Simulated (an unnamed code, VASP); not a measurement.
# One calculation of SiGeH2, two programs

The input POSCAR:

```
SiGeH2
1.0
    3.9539264251      0.0000000000      0.0000000000
   -1.9769632126      3.4242007288      0.0000000000
    0.0000000000      0.0000000000     31.1052000000
Si Ge H
1 1 2
Direct
    0.3333333333      0.6666666667      0.3325307670
    0.6666666667      0.3333333333      0.3095420420
    0.3333333333      0.6666666667      0.3804602063
    0.6666666667      0.3333333333      0.2602139209
```

INCAR.step1

```
  ALGO = Normal
  DIPOL = 0.5 0.5 0.321
  EDIFF = 1E-5
  ENCUT = 410
  GGA = PE
  GGA_COMPAT = F
  IDIPOL = 3
  ISIF = 2
  ISMEAR = 0
  LASPH = T
  LCHARG = F
  LDIPOL = T
  LREAL = F
  LWAVE = T
  NBANDS = 18
  NELM = 120
  NELMDL = -8
  PREC = Accurate
  SIGMA = 0.01
```

Contents of INCAR.step2:

```
  ALGO = Normal
  DIPOL = 0.5 0.5 0.321
  EDIFF = 1E-6
  ENCUT = 410
  GGA = PE
  GGA_COMPAT = F
  HFSCREEN = 0.2079
  IDIPOL = 3
  ISIF = 2
  ISMEAR = 0
  ISTART = 1
  LASPH = T
  LCHARG = F
  LDIPOL = T
  LHFCALC = T
  LREAL = F
  LWAVE = F
  NBANDS = 18
  NELM = 120
  PREC = Accurate
  PRECFOCK = Normal
  SIGMA = 0.01
```

File KPOINTS:

```
k-points
0
Gamma
  6 6 1
```

Input for the unnamed code:

```yaml
crystal:
  lattice:
    - [3.9539264251, 0.0, 0.0]
    - [-1.9769632126, 3.4242007288, 0.0]
    - [0.0, 0.0, 31.1052]
  atoms:
    - { symbol: Si, position: [0.3333333333, 0.6666666667, 0.332530767] }
    - { symbol: Ge, position: [0.6666666667, 0.3333333333, 0.309542042] }
    - { symbol: H, position: [0.3333333333, 0.6666666667, 0.3804602063] }
    - { symbol: H, position: [0.6666666667, 0.3333333333, 0.2602139209] }
  periodic: [true, true, false]
kpoints:
  mp_grid: { grid: [6, 6, 1] }
  band_path:
    path: [[0.0, 0.0, 0.0], [0.5, 0.0, 0.0], [0.3333333333, 0.3333333333, 0.0]]
    npoints: 1
hamiltonian:
  xc: hse06
scf:
  occupations: { method: fixed }
  n_extra_bands: 5
output:
  forces: true
  stress: true
  eigenvalues: true
```

Change from the starting cell: hydrostatic strain +0.5%.

Alike in both runs: task single point; functional HSE06; k mesh 6 × 6 × 1; no spin polarisation.

|  | VASP | unnamed code |
| --- | --- | --- |
| version | VASP 6.6.1 | unnamed code |
| potentials or method | VASP PAW PBE potentials, release 64 (Si, Ge_d, H) | plane waves, PAW |
| plane-wave cutoff (eV) | 410 | 420 |
| occupations | gaussian, width 0.01 eV | fixed |
| valence electrons in the cell | 20 | 20 |

```csv
,VASP,unnamed code,unnamed code less VASP
gap on the k mesh at the Fermi level (eV),2.63,2.62,-0.007
rms of the force components (eV/Å),0.019,0.024,+0.0048
```

Atom by atom the forces differ by 0.012 eV/Å (rms over components). The unnamed code's warnings: stress exchange threshold loose, stress scf threshold loose.

Run times:

|  | unnamed code | VASP |
| --- | --- | --- |
| wall time | 218 s | not given |
| run on | 4 threads | 1 core |
| processor | Arm Neoverse N1 | Intel Xeon Platinum 8375C (Ice Lake) |
| launch command | `dft run input.yaml --threads 4 --pin off --max-ram 5529MiB --backend cpu --events-out ev --progress --plain --runs-dir out` | `mpirun -np 1 vasp_std > vasp.out` |

Each run was timed once on a shared host, so it is rough. A run may also have computed things that aren't shown. The unnamed code was a development build. These times show the scale of the cost.
